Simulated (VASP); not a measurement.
# Ir (Fm-3m) in VASP: notebook

Ir is run at these levels: PBE; tasks: single point.

Everything below comes from runs of VASP 6.6.1. Logs are shortened: lines on timing, memory, paths and dates and some standing lists are left out, and cuts for length are marked.

### Step 1. The cell of the first run

The structure is cubic, space group Fm-3m (No. 225). The conventional cell has a = 3.983 Å, b = 3.983 Å, c = 3.983 Å, α = 90.00°, β = 90.00°, γ = 90.00°. Within 3.7 Å of Ir (site symmetry m-3m) lie 12 Ir at 2.82 Å.

### Step 2. Single point, PBE (15.80 Å³/atom)

File INCAR:

```
SYSTEM = Ir
PREC = Accurate
ENCUT = 500
EDIFF = 1E-6
ISMEAR = 1
SIGMA = 0.2
LREAL = .False.
LASPH = .True.
NELM = 120
ALGO = Normal
ISIF = 2
LWAVE = .False.
LCHARG = .False.
GGA = PE
NBANDS = 10
GGA_COMPAT = .False.
```

File KPOINTS:

```
Automatic mesh
0
Gamma
  18 18 18
  0 0 0
```

File POSCAR:

```
Ir
1.0
    0.0000000000      1.9916417202      1.9916417202
    1.9916417202      0.0000000000      1.9916417202
    1.9916417202      1.9916417202      0.0000000000
Ir
1
Direct
    0.0000000000      0.0000000000      0.0000000000
```

Potentials or basis: VASP PAW PBE potentials, release 64 (Ir).

The run is started by

```bash
cat potpaw_PBE.64/Ir/POTCAR > POTCAR
mpirun -np 1 vasp_std > vasp.out
```

OUTCAR:

```text
SYSTEM = Ir
   PREC = Accurate
   ENCUT = 500
   EDIFF = 1E-6
   ISMEAR = 1
   LREAL = .False.
   LASPH = .True.
   NELM = 120
   ISIF = 2
   GGA = PE

 ion  position               nearest neighbor table
   1  0.000  0.000  0.000-

  LATTYP: Found a face centered cubic cell.
 ALAT       =     3.9832834404

  Lattice vectors:

 A1 = (   0.0000000000,   1.9916417202,   1.9916417202)
 A2 = (   1.9916417202,   0.0000000000,   1.9916417202)
 A3 = (   1.9916417202,   1.9916417202,   0.0000000000)

Analysis of symmetry for initial positions (statically):
=====================================================================
 Subroutine PRICEL returns:
 Original cell was already a primitive cell.

 Routine SETGRP: Setting up the symmetry group for a
 face centered cubic supercell.

 Subroutine GETGRP returns: Found 48 space group operations
 (whereof 48 operations were pure point group operations)
 out of a pool of 48 trial point group operations.

The static configuration has the point symmetry O_h .

Analysis of symmetry for dynamics (positions and initial velocities):
=====================================================================
 Subroutine PRICEL returns:
 Original cell was already a primitive cell.

 Routine SETGRP: Setting up the symmetry group for a
 face centered cubic supercell.

 Subroutine GETGRP returns: Found 48 space group operations
 (whereof 48 operations were pure point group operations)
 out of a pool of 48 trial point group operations.

The dynamic configuration has the point symmetry O_h .

 Subroutine INISYM returns: Found 48 space group operations
 (whereof 48 operations are pure point group operations),
 and found     1 'primitive' translations

----------------------------------------------------------------------------------------

                                     Primitive cell

  volume of cell :      15.8002

  direct lattice vectors                    reciprocal lattice vectors
     0.000000000  1.991641720  1.991641720    -0.251049170  0.251049170  0.251049170
     1.991641720  0.000000000  1.991641720     0.251049170 -0.251049170  0.251049170
     1.991641720  1.991641720  0.000000000     0.251049170  0.251049170 -0.251049170

  length of vectors
     2.816606732  2.816606732  2.816606732     0.434829917  0.434829917  0.434829917

  position of ions in fractional coordinates (direct lattice)
     0.000000000  0.000000000  0.000000000

  ion indices of the primitive-cell ions
   primitive index   ion index
                 1           1

----------------------------------------------------------------------------------------

 KPOINTS: Automatic mesh

Automatic generation of k-mesh.
 Grid dimensions read from file:
 generate k-points for:   18   18   18

 Generating k-lattice:

  Cartesian coordinates                     Fractional coordinates (reciprocal lattice)
    -0.013947176  0.013947176  0.013947176     0.055555556  0.000000000  0.000000000
     0.013947176 -0.013947176  0.013947176     0.000000000  0.055555556  0.000000000
     0.013947176  0.013947176 -0.013947176     0.000000000  0.000000000  0.055555556

  Length of vectors
     0.024157218  0.024157218  0.024157218

  Shift w.r.t. Gamma in fractional coordinates (k-lattice)
     0.000000000  0.000000000  0.000000000

 Subroutine IBZKPT returns following result:
 ===========================================

 Found    195 irreducible k-points:

 Following reciprocal coordinates:
            Coordinates               Weight
  0.000000  0.000000  0.000000      1.000000
  0.055556  0.000000  0.000000      8.000000
  0.111111  0.000000  0.000000      8.000000
  0.166667  0.000000  0.000000      8.000000
  0.222222  0.000000  0.000000      8.000000
  0.277778  0.000000  0.000000      8.000000
[... 16 lines left out ...]
 -0.277778  0.055556  0.000000     24.000000
 -0.222222  0.055556  0.000000     24.000000
 [... further k-points ...]
   k-points           NKPTS =    195   k-points in BZ     NKDIM =    195   number of bands    NBANDS=     10
   number of dos      NEDOS =    301   number of ions     NIONS =      1
   total plane-waves  NPLWV =  13824
   dimension x,y,z NGX =    24 NGY =   24 NGZ =   24
   dimension x,y,z NGXF=    48 NGYF=   48 NGZF=   48
   ions per type =               1
   NGX,Y,Z   is equivalent  to a cutoff of  14.17, 14.17, 14.17 a.u.
   NGXF,Y,Z  is equivalent  to a cutoff of  28.33, 28.33, 28.33 a.u.
 SYSTEM =  Ir
   PREC   = accura    normal or accurate (medium, high low for compatibility)
   ISTART =      0    job   : 0-new  1-cont  2-samecut
   ICHARG =      2    charge: 1-file 2-atom 10-const
   ISPIN  =      1    spin polarized calculation?
   LNONCOLLINEAR =      F non collinear calculations
   LSORBIT =      F    spin-orbit coupling
   LASPH  =      T    aspherical Exc in radial PAW
   ENCUT  =  500.0 eV  36.75 Ry    6.06 a.u.   5.14  5.14  5.14*2*pi/ulx,y,z
   NELM   =    120;   NELMIN=  2; NELMDL= -5     # of ELM steps
   EDIFF  = 0.1E-05   stopping-criterion for ELM
   LREAL  =      F    real-space projection
   EDIFFG = 0.1E-04   stopping-criterion for IOM
   NSW    =      0    number of steps for IOM
   IBRION =     -1    ionic relax: 0-MD 1-quasi-New 2-CG
   NFREE  =      0    steps in history (QN), initial steepest desc. (CG)
   ISIF   =      2    stress and relaxation
   ISYM   =      2    0-nonsym 1-usesym 2-fastsym
   POTIM  = 0.5000    time-step for ionic-motion
   TEBEG  =    0.0;   TEEND  =   0.0 temperature during run
   PSTRESS=    0.0 pullay stress
   NELECT =       9.0000    total number of electrons
   NUPDOWN=      -1.0000    fix difference up-down
   EMIN   =  10.00;   EMAX   =-10.00  energy-range for DOS
   EFERMI =   0.00;   METHOD = LEGACY
   ISMEAR =     1;   SIGMA  =   0.20  broadening in eV -4-tet -1-fermi 0-gaus
   EFERMI_NEDOS =   21; number of points for ismear=-14 and -15
   IALGO  =     38    algorithm
   IMIX   =      4    mixing-type and parameters
     AMIX     =   0.40;   BMIX     =  1.00
     AMIX_MAG =   1.60;   BMIX_MAG =  1.00
  volume/ion in A,a.u.               =      15.80       106.63
  Fermi-wavevector in a.u.,A,eV,Ry     =   1.357066  2.564484 25.056889  1.841629
  Thomas-Fermi vector in A             =   2.484016
   LORBIT       =      0    0 simple, 1 ext, 2 COOP (PROOUT), +10 PAW based schemes
   GGA     = PE    functional components
   LHFCALC =     F    Hartree Fock is set to
   AEXX    =    0.0000 exact exchange contribution
   IVDW    =     0    specifies the selected vdW correction
   LEPSILON=     F    determine dielectric tensor
   LRPA    =     F    only Hartree local field effects (RPA)
 non-spin polarized calculation
 Methfessel and Paxton  Order N= 1 SIGMA  =   0.20
  energy-cutoff  :      500.00
  volume of cell :       15.80
 maximum number of plane-waves:       412
 NGX is ok and might be reduce to    24

 number of electron       8.9999999 magnetization

 Free energy of the ion-electron system (eV)
  ---------------------------------------------------
  ext. energy  EPLUGINS =         0.00000000
  ---------------------------------------------------
  free energy    TOTEN  =        -8.74797671 eV

  energy without entropy =       -8.74637241  energy(sigma->0) =       -8.74744195

 E-fermi :   8.6019     XC(G=0): -13.3372

 val. band max:        8.5871185881   @ k =  -0.3333   0.3333   0.0000
 cond. band min:       8.6035834815   @ k =   0.3333   0.1111   0.0556
 fundamental gap:      0.0164648934
 Fermi energy:         8.6019438645

 k-point     1 :       0.0000    0.0000    0.0000
  band No.  band energies     occupation
      1      -1.3795      2.00000
      2       5.3083      2.00000
      3       5.3083      2.00000
      4       5.3083      2.00000
      5       7.5587      2.00000
      6       7.5587      2.00000
      7      23.0784      0.00000
      8      28.0200      0.00000
      9      28.0200      0.00000
     10      28.0200      0.00000

 k-point     2 :       0.0556    0.0000    0.0000
  band No.  band energies     occupation
      1      -1.2568      2.00000
      2       5.2478      2.00000
      3       5.3596      2.00000
      4       5.3596      2.00000
      5       7.5282      2.00000
      6       7.5282      2.00000
      7      23.2772      0.00000
      8      27.3052      0.00000
      9      28.2090      0.00000
     10      28.2090      0.00000

 k-point     3 :       0.1111    0.0000    0.0000
  band No.  band energies     occupation
      1      -0.8999      2.00000
      2       5.0911      2.00000
      3       5.4939      2.00000
      4       5.4939      2.00000
      5       7.4625      2.00000
      6       7.4625      2.00000
      7      23.8190      0.00000
      8      25.8763      0.00000
      9      28.7562      0.00000
     10      28.7562      0.00000

 k-point     4 :       0.1667    0.0000    0.0000
  band No.  band energies     occupation
      1      -0.3465      2.00000
      2       4.9100      2.00000
      3       5.6449      2.00000
      4       5.6449      2.00000
      5       7.4422      2.00000
      6       7.4422      2.00000
      7      24.2931      0.00000
      8      24.5120      0.00000
      9      29.5970      0.00000
     10      29.5970      0.00000
[... 222 lines left out ...]
 k-point    22 :      -0.3333    0.0556    0.0000
  band No.  band energies     occupation
      1       1.5560      2.00000
      2       5.3988      2.00000
      3       5.5192      2.00000
      4       5.7225      2.00000
      5       8.2652      2.03852
      6       9.0119     -0.01357
      7      18.3530      0.00000
      8      23.7377      0.00000
      9      28.0186      0.00000
     10      30.0095      0.00000

 k-point    23 :      -0.2778    0.0556    0.0000
  band No.  band energies     occupation
      1       1.2259      2.00000
      2       5.0092      2.00000
      3       5.5809      2.00000
      4       5.6716      2.00000
      5       7.7480      2.00000
      6       8.5025      1.73703
      7      20.3102      0.00000
      8      24.4803      0.00000
      9      28.8945      0.00000
     10      31.4588      0.00000

 k-point    24 :      -0.2222    0.0556    0.0000
  band No.  band energies     occupation
      1       0.6476      2.00000
      2       4.7391      2.00000
      3       5.7022      2.00000
      4       5.7808      2.00000
      5       7.3424      2.00000
      6       8.0512      2.00069
      7      22.1471      0.00000
      8      25.0182      0.00000
      9      29.3674      0.00000
     10      30.7509      0.00000

 [... further k-points ...]

------------------------ aborting loop because EDIFF is reached ----------------------------------------

  FORCE on cell =-STRESS in cart. coord.  units (eV):
  Direction    XX          YY          ZZ          XY          YZ          ZX
  --------------------------------------------------------------------------------------
  -------------------------------------------------------------------------------------
  Total       -2.3472034     -2.3472034     -2.3472034      0.0000000      0.0000000      0.0000000
  in kB     -238.0113488   -238.0113488   -238.0113488      0.0000000      0.0000000      0.0000000
  external PRESSURE =    -238.0113488 kB  Pullay stress =       0.0000000 kB

 VOLUME and BASIS-vectors are now :
 -----------------------------------------------------------------------------
  energy-cutoff  :      500.00
  volume of cell :       15.80
      direct lattice vectors                 reciprocal lattice vectors
     0.000000000  1.991641720  1.991641720    -0.251049170  0.251049170  0.251049170
     1.991641720  0.000000000  1.991641720     0.251049170 -0.251049170  0.251049170
     1.991641720  1.991641720  0.000000000     0.251049170  0.251049170 -0.251049170

 POSITION                                       TOTAL-FORCE (eV/Angst)
 -----------------------------------------------------------------------------------
      0.00000      0.00000      0.00000         0.000000      0.000000      0.000000
 -----------------------------------------------------------------------------------
    total drift:                               -0.000000      0.000000     -0.000000

  FREE ENERGIE OF THE ION-ELECTRON SYSTEM (eV)
  ---------------------------------------------------
  free  energy   TOTEN  =        -8.7479767129 eV

  energy  without entropy=       -8.7463724109  energy(sigma->0) =       -8.74744195
```

It took 19 s on 1 thread of Intel Xeon 8481C, shared host; peak memory 0.17 GiB.

Results:

| Property | Result |
| --- | --- |
| Free energy | -8.7480 eV |
| Pressure | -23.8 GPa |
| Band gap on the k mesh | zero (an odd number of electrons rules out a gap without spin polarisation) |

Caveat: the cell stands under tension; spin-orbit coupling is left out, which moves the levels of the heavy elements.

(Part 1 of 2 ends here.)
